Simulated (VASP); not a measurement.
CrO2, 6 atoms in the cell. It takes space group P4_2/mnm (No. 136, tetragonal). Conventional cell: a = 4.421 Å, b = 4.421 Å, c = 2.917 Å, α = 90.00°, β = 90.00°, γ = 90.00°. Cr (site symmetry mmm) has 6 O at 1.90 to 1.91 Å within 2.5 Å. O (site symmetry m2m) has 3 Cr at 1.90 to 1.91 Å and 1 O at 2.46 Å within 2.5 Å. 

- Program: VASP 6.6.1
- Task: single point
- Functional: PBE
- Potentials or basis: VASP PAW PBE potentials, release 64 (Cr_pv, O)
- Cutoff: 520 eV
- k mesh: 8 × 8 × 11
- Occupations: fermi-dirac, width 0.05 eV
- Spin: collinear spin, ferromagnetic start
- Starting moments: [2.0, 2.0, 0.0, 0.0, 0.0, 0.0] μB
- Dipole correction: no
- Further INCAR settings: ALGO = Normal; EDIFF = 1e-06; NBANDS = 37

Potentials or basis: VASP PAW PBE potentials, release 64 (Cr_pv, O).

Launch:

```console
$ cat potpaw_PBE.64/Cr_pv/POTCAR potpaw_PBE.64/O/POTCAR > POTCAR
$ mpirun -np 1 vasp_std > vasp.out
```

Hardware: 1 thread of Intel Xeon 8481C, on a shared host.

Question: How long does it take, and how much memory?

Answer: It took 5.5 min on 1 thread of Intel Xeon 8481C (shared host), peak memory 0.38 GiB. Counts: scf iterations 17, k points 90.
